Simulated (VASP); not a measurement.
# SiRu (Pm-3m) in VASP: further runs

Aim: see how the results for SiRu move with the level of theory and the settings. Levels: PBE, r2SCAN+D3(BJ)+U. Tasks: single point.

All numbers are computed with VASP 6.6.1; they aren't measurements. Logs are shortened: lines on timing, memory, paths and dates and some standing lists are left out, and cuts for length are marked.

## (1) The cell of the first run

Symmetry: Pm-3m, No. 221, cubic system. The conventional cell has a = 2.954 Å, b = 2.954 Å, c = 2.954 Å, α = 90.00°, β = 90.00°, γ = 90.00°. Ru (site symmetry m-3m) has 8 Si at 2.56 Å and 6 Ru at 2.95 Å within 3.4 Å. Si (site symmetry m-3m) has 8 Ru at 2.56 Å and 6 Si at 2.95 Å within 3.4 Å.

## (2) Single point, PBE

Input file INCAR:

```
PREC = Accurate
ENCUT = 500
EDIFF = 1E-6
ISMEAR = -1
SIGMA = 0.05
LREAL = F
LASPH = T
NELM = 120
ALGO = Normal
ISIF = 2
LWAVE = F
LCHARG = F
GGA = PE
NBANDS = 16
GGA_COMPAT = F
```

Input file KPOINTS:

```
Automatic mesh
0
Gamma
  9 9 9
```

Input file POSCAR:

```
SiRu
1.0
    2.9544985242      0.0000000000      0.0000000000
    0.0000000000      2.9544985242      0.0000000000
    0.0000000000      0.0000000000      2.9544985242
Ru Si
1 1
Direct
    0.0000000000      0.0000000000      0.0000000000
    0.5000000000      0.5000000000      0.5000000000
```

Potentials or basis: VASP PAW PBE potentials, release 64 (Ru_pv, Si).

The run is started by

```sh
cat potpaw_PBE.64/Ru_pv/POTCAR potpaw_PBE.64/Si/POTCAR > POTCAR
mpirun -np 1 vasp_std > vasp.out
```

OUTCAR:

```text
PREC = Accurate
   ENCUT = 500
   EDIFF = 1E-6
   ISMEAR = -1
   LREAL = F
   LASPH = T
   NELM = 120
   ISIF = 2
   GGA = PE

 ion  position               nearest neighbor table
   1  0.000  0.000  0.000-   2 2.56   2 2.56   2 2.56   2 2.56   2 2.56   2 2.56   2 2.56   2 2.56

   2  0.500  0.500  0.500-   1 2.56   1 2.56   1 2.56   1 2.56   1 2.56   1 2.56   1 2.56   1 2.56

  LATTYP: Found a simple cubic cell.
 ALAT       =     2.9544985242

  Lattice vectors:

 A1 = (   2.9544985242,   0.0000000000,   0.0000000000)
 A2 = (   0.0000000000,   2.9544985242,   0.0000000000)
 A3 = (   0.0000000000,   0.0000000000,   2.9544985242)

Analysis of symmetry for initial positions (statically):
=====================================================================
 Subroutine PRICEL returns:
 Original cell was already a primitive cell.

 Routine SETGRP: Setting up the symmetry group for a
 simple cubic supercell.

 Subroutine GETGRP returns: Found 48 space group operations
 (whereof 48 operations were pure point group operations)
 out of a pool of 48 trial point group operations.

The static configuration has the point symmetry O_h .

Analysis of symmetry for dynamics (positions and initial velocities):
=====================================================================
 Subroutine PRICEL returns:
 Original cell was already a primitive cell.

 Routine SETGRP: Setting up the symmetry group for a
 simple cubic supercell.

 Subroutine GETGRP returns: Found 48 space group operations
 (whereof 48 operations were pure point group operations)
 out of a pool of 48 trial point group operations.

The dynamic configuration has the point symmetry O_h .

 Subroutine INISYM returns: Found 48 space group operations
 (whereof 48 operations are pure point group operations),
 and found     1 'primitive' translations

----------------------------------------------------------------------------------------

                                     Primitive cell

  volume of cell :      25.7900

  direct lattice vectors                    reciprocal lattice vectors
     2.954498524  0.000000000  0.000000000     0.338466915  0.000000000  0.000000000
     0.000000000  2.954498524  0.000000000     0.000000000  0.338466915  0.000000000
     0.000000000  0.000000000  2.954498524     0.000000000  0.000000000  0.338466915

  length of vectors
     2.954498524  2.954498524  2.954498524     0.338466915  0.338466915  0.338466915

  position of ions in fractional coordinates (direct lattice)
[... 79 lines left out ...]
   EDIFF  = 0.1E-05   stopping-criterion for ELM
   LREAL  =      F    real-space projection
   EDIFFG = 0.1E-04   stopping-criterion for IOM
   NSW    =      0    number of steps for IOM
   IBRION =     -1    ionic relax: 0-MD 1-quasi-New 2-CG
   NFREE  =      0    steps in history (QN), initial steepest desc. (CG)
   ISIF   =      2    stress and relaxation
   ISYM   =      2    0-nonsym 1-usesym 2-fastsym
   POTIM  = 0.5000    time-step for ionic-motion
   TEBEG  =    0.0;   TEEND  =   0.0 temperature during run
   PSTRESS=    0.0 pullay stress
   NELECT =      18.0000    total number of electrons
   NUPDOWN=      -1.0000    fix difference up-down
   EMIN   =  10.00;   EMAX   =-10.00  energy-range for DOS
   EFERMI =   0.00;   METHOD = LEGACY
   ISMEAR =    -1;   SIGMA  =   0.05  broadening in eV -4-tet -1-fermi 0-gaus
   EFERMI_NEDOS =   21; number of points for ismear=-14 and -15
   IALGO  =     38    algorithm
   IMIX   =      4    mixing-type and parameters
     AMIX     =   0.40;   BMIX     =  1.00
     AMIX_MAG =   1.60;   BMIX_MAG =  1.00
  volume/ion in A,a.u.               =      12.89        87.02
  Fermi-wavevector in a.u.,A,eV,Ry     =   1.452163  2.744189 28.691639  2.108776
  Thomas-Fermi vector in A             =   2.569576
   LORBIT       =      0    0 simple, 1 ext, 2 COOP (PROOUT), +10 PAW based schemes
   GGA     = PE    functional components
   LHFCALC =     F    Hartree Fock is set to
   AEXX    =    0.0000 exact exchange contribution
   IVDW    =     0    specifies the selected vdW correction
   LEPSILON=     F    determine dielectric tensor
   LRPA    =     F    only Hartree local field effects (RPA)
 non-spin polarized calculation
  energy-cutoff  :      500.00
  volume of cell :       25.79
 maximum number of plane-waves:       691
 NGX is ok and might be reduce to    24
   NGX = 11   NGY = 11   NGZ = 11

 number of electron      17.9999998 magnetization

 Free energy of the ion-electron system (eV)
  ---------------------------------------------------
  ext. energy  EPLUGINS =         0.00000000
  ---------------------------------------------------
  free energy    TOTEN  =       -15.89710887 eV

  energy without entropy =      -15.89389572  energy(sigma->0) =      -15.89550230

 E-fermi :  12.8446     XC(G=0): -13.0404

 val. band max:       12.8076919534   @ k =   0.4444   0.4444   0.3333
 cond. band min:      12.9853653770   @ k =   0.4444   0.4444   0.4444
 fundamental gap:      0.1776734236
 Fermi energy:        12.8445514553

 k-point     1 :       0.0000    0.0000    0.0000
  band No.  band energies     occupation
      1     -30.0350      2.00000
      2     -30.0350      2.00000
      3     -30.0350      2.00000
      4      -0.1050      2.00000
      5       7.9288      2.00000
      6       7.9288      2.00000
[... 433 lines left out ...]
      3     -30.0248      2.00000
      4       3.6504      2.00000
      5       6.9182      2.00000
      6       8.1460      2.00000
[... 8 lines left out ...]
     15      23.8239      0.00000
     16      24.3611      0.00000

 [... further k-points ...]

------------------------ aborting loop because EDIFF is reached ----------------------------------------

  FORCE on cell =-STRESS in cart. coord.  units (eV):
  Direction    XX          YY          ZZ          XY          YZ          ZX
  --------------------------------------------------------------------------------------
  -------------------------------------------------------------------------------------
  Total       -0.7220347     -0.7220347     -0.7220347     -0.0000000      0.0000000      0.0000000
  in kB      -44.8556687    -44.8556687    -44.8556687     -0.0000000      0.0000000      0.0000000
  external PRESSURE =     -44.8556687 kB  Pullay stress =       0.0000000 kB

 VOLUME and BASIS-vectors are now :
 -----------------------------------------------------------------------------
  energy-cutoff  :      500.00
  volume of cell :       25.79
      direct lattice vectors                 reciprocal lattice vectors
     2.954498524  0.000000000  0.000000000     0.338466915  0.000000000  0.000000000
     0.000000000  2.954498524  0.000000000     0.000000000  0.338466915  0.000000000
     0.000000000  0.000000000  2.954498524     0.000000000  0.000000000  0.338466915

 POSITION                                       TOTAL-FORCE (eV/Angst)
 -----------------------------------------------------------------------------------
      0.00000      0.00000      0.00000         0.000000      0.000000      0.000000
      1.47725      1.47725      1.47725         0.000000      0.000000      0.000000
 -----------------------------------------------------------------------------------
    total drift:                                0.000000      0.000000      0.000000

  FREE ENERGIE OF THE ION-ELECTRON SYSTEM (eV)
  ---------------------------------------------------
  free  energy   TOTEN  =       -15.8971088708 eV

  energy  without entropy=      -15.8938957199  energy(sigma->0) =      -15.89550230
```

Run time: 4.9 s. Hardware: 1 thread of Intel Xeon 6975P-C (Granite Rapids), shared host; peak memory 0.14 GiB.

Results:

| Property | Result |
| --- | --- |
| Free energy | -15.8971 eV |
| Pressure | -4.5 GPa |
| Band gap on the k mesh | zero (band 9 reaches 12.99 eV, above the bottom of band 10 at 12.70 eV) |

## (3) Single point, PBE

This run uses another cell than the first one, of 12.40 Å³/atom, 0.962 times its volume.

Input file INCAR:

```
SYSTEM = SiRu
PREC = Accurate
ENCUT = 500
EDIFF = 1E-6
ISMEAR = -1
SIGMA = 0.03
LREAL = .False.
LASPH = .True.
NELM = 120
ALGO = Normal
ISIF = 2
LWAVE = .False.
LCHARG = .False.
GGA = PE
NBANDS = 16
GGA_COMPAT = .False.
```

Input file KPOINTS:

```
Automatic mesh
0
Gamma
  5 5 5
  0 0 0
```

Input file POSCAR:

```
SiRu
1.0
    2.9161240700      0.0000000000      0.0000000000
    0.0000000000      2.9161240700      0.0000000000
    0.0000000000      0.0000000000      2.9161240700
Ru Si
1 1
Direct
    0.0000000000      0.0000000000      0.0000000000
    0.5000000000      0.5000000000      0.5000000000
```

Potentials or basis: VASP PAW PBE potentials, release 64 (Ru_pv, Si).

The run is started by

```sh
cat potpaw_PBE.64/Ru_pv/POTCAR potpaw_PBE.64/Si/POTCAR > POTCAR
mpirun -np 1 vasp_std > vasp.out
```

OUTCAR:

```text
SYSTEM = SiRu
   PREC = Accurate
   ENCUT = 500
   EDIFF = 1E-6
   ISMEAR = -1
   LREAL = .False.
   LASPH = .True.
   NELM = 120
   ISIF = 2
   GGA = PE

 ion  position               nearest neighbor table
   1  0.000  0.000  0.000-   2 2.53   2 2.53   2 2.53   2 2.53   2 2.53   2 2.53   2 2.53   2 2.53

   2  0.500  0.500  0.500-   1 2.53   1 2.53   1 2.53   1 2.53   1 2.53   1 2.53   1 2.53   1 2.53

  LATTYP: Found a simple cubic cell.
 ALAT       =     2.9161240700

[... 361 lines left out ...]

------------------------ aborting loop because EDIFF is reached ----------------------------------------

  FORCE on cell =-STRESS in cart. coord.  units (eV):
  Direction    XX          YY          ZZ          XY          YZ          ZX
  --------------------------------------------------------------------------------------
  -------------------------------------------------------------------------------------
  Total        0.8259054      0.8259054      0.8259054      0.0000000      0.0000000      0.0000000
  in kB       53.3608674     53.3608674     53.3608674      0.0000000      0.0000000      0.0000000
  external PRESSURE =      53.3608674 kB  Pullay stress =       0.0000000 kB

 VOLUME and BASIS-vectors are now :
 -----------------------------------------------------------------------------
  energy-cutoff  :      500.00
  volume of cell :       24.80
      direct lattice vectors                 reciprocal lattice vectors
     2.916124070  0.000000000  0.000000000     0.342920938  0.000000000  0.000000000
     0.000000000  2.916124070  0.000000000     0.000000000  0.342920938  0.000000000
     0.000000000  0.000000000  2.916124070     0.000000000  0.000000000  0.342920938

 POSITION                                       TOTAL-FORCE (eV/Angst)
 -----------------------------------------------------------------------------------
      0.00000      0.00000      0.00000         0.000000      0.000000      0.000000
      1.45806      1.45806      1.45806         0.000000      0.000000      0.000000
 -----------------------------------------------------------------------------------
    total drift:                               -0.000000      0.000000      0.000000

  FREE ENERGIE OF THE ION-ELECTRON SYSTEM (eV)
  ---------------------------------------------------
  free  energy   TOTEN  =       -15.8985026897 eV

  energy  without entropy=      -15.8984994125  energy(sigma->0) =      -15.89850105
```

It took 5.7 s on 1 thread of AMD EPYC 9R45 (Zen 5), shared host; peak memory 0.1 GiB.

Results:

| Property | Result |
| --- | --- |
| Free energy | -15.8985 eV |
| Pressure | 5.3 GPa |
| Band gap on the k mesh | 0.64 eV, direct |

Levels at points of the mesh, in eV from the valence-band top:
| k point | band 7 | band 8 | band 9 | band 10 | band 11 | band 12 |
| --- | --- | --- | --- | --- | --- | --- |
| (0.00, 0.00, 0.00) | -0.34 | -0.34 | -0.34 | 3.13 | 3.13 | 3.13 |

Caveat: the k points lie up to 0.43 Å⁻¹ apart.

## (4) Single point, r2SCAN+D3(BJ)+U

This run uses another cell than the first one, of 12.40 Å³/atom, 0.962 times its volume.

POSCAR is that of step 3.

Input file INCAR.step1:

```
SYSTEM = SiRu
PREC = Accurate ; ENCUT = 550
ISMEAR = -5 ; SIGMA = 0.1
LREAL = .FALSE. ; LASPH = .TRUE.
NELM = 200 ; LMAXMIX = 4
LDAU = .TRUE. ; LDAUTYPE = 2
LDAUL = 2 -1 ; LDAUU = 4 0
LDAUJ = 0 0 ; NBANDS = 16
GGA = PE ; ALGO = Normal
EDIFF = 1E-5 ; LWAVE = .TRUE.
LCHARG = .FALSE. ; GGA_COMPAT = .FALSE.
```

Input file INCAR.step2:

```
SYSTEM = SiRu
PREC = Accurate ; ENCUT = 550
EDIFF = 1E-6 ; ISMEAR = -5
SIGMA = 0.1 ; LREAL = .FALSE.
LASPH = .TRUE. ; NELM = 200
ALGO = Normal ; ISIF = 2
LWAVE = .FALSE. ; LCHARG = .FALSE.
LMAXMIX = 4 ; LDAU = .TRUE.
LDAUTYPE = 2 ; LDAUL = 2 -1
LDAUU = 4 0 ; LDAUJ = 0 0
LDAUPRINT = 1 ; METAGGA = R2SCAN
LMIXTAU = .TRUE. ; IVDW = 12
VDW_S6 = 1.0 ; VDW_S8 = 0.78981345
VDW_A1 = 0.49484001 ; VDW_A2 = 5.73083694
NBANDS = 16 ; ISTART = 1
GGA_COMPAT = .FALSE.
```

Input file KPOINTS:

```
regular mesh
0
G
  9 9 9
  0 0 0
```

The run is started by

```sh
cat potpaw_PBE.64/Ru_pv/POTCAR potpaw_PBE.64/Si/POTCAR > POTCAR
cp INCAR.step1 INCAR
mpirun -np 1 vasp_std > vasp.out
cp INCAR.step2 INCAR
mpirun -np 1 vasp_std > vasp.out
```

Wall time 68 s (1 thread of AMD EPYC 9R45 (Zen 5), shared host); peak memory 0.12 GiB.

The run converged. Its results:

* Free energy: -31.5490 eV
* Pressure: -8.0 GPa
* Band gap on the k mesh: zero (band 9 reaches 13.86 eV, above the bottom of band 10 at 13.29 eV)
* Dispersion energy per atom: -0.277 eV

Levels at points of the mesh, in eV from the Fermi level:
| k point | band 7 | band 8 | band 9 | band 10 | band 11 | band 12 |
| --- | --- | --- | --- | --- | --- | --- |
| (0.00, 0.00, 0.00) | -1.85 | -1.85 | -1.85 | 2.53 | 2.53 | 2.53 |

Eigenvalues of the final occupation matrices:
| site | spin | trace | eigenvalues |
| --- | --- | --- | --- |
| site 1 d | 1 | 3.19 | 0.52 0.52 0.72 0.72 0.72 |
| site 1 d | 2 | 3.19 | 0.52 0.52 0.72 0.72 0.72 |

Caveat: the PAW data sets were made with another functional, which shifts forces and pressure a little; U without spin polarisation on a metal has little footing; pairwise dispersion overbinds metals, which lowers pressure and volume; the U is typed as a test and isn't derived for this compound; tetrahedron occupations give inexact forces and stress in metals.

## (5) Overview

| level | U | cell | k mesh | cutoff (eV) | smearing | gap on the mesh (eV) | pressure (GPa) |
| --- | --- | --- | --- | --- | --- | --- | --- |
| PBE | - | a = 2.954 Å, 2 atoms | 9 × 9 × 9 | 500 | fermi-dirac 0.05 eV | none | -4.5 |
| PBE | - | a = 2.916 Å, 2 atoms | 5 × 5 × 5 | 500 | fermi-dirac 0.03 eV | 0.64 | 5.3 |
| r2SCAN+D3(BJ)+U | Ru d U = 4.0 eV | a = 2.916 Å, 2 atoms | 9 × 9 × 9 | 550 | tetrahedron | none | -8.0 |

Alike in all rows: task single point; potentials or basis VASP PAW PBE potentials, release 64 (Ru_pv, Si); no spin polarisation.

Caveats: some runs use coarse meshes; the PAW data sets were made with another functional, which shifts forces and pressure a little (some runs); U without spin polarisation on a metal has little footing (some runs); pairwise dispersion overbinds metals, which lowers pressure and volume (some runs); the U is typed as a test and isn't derived for this compound (some runs); tetrahedron occupations give inexact forces and stress in metals (some runs).

Total energies depend on the potentials used, so only differences within one code and one set of settings carry meaning.
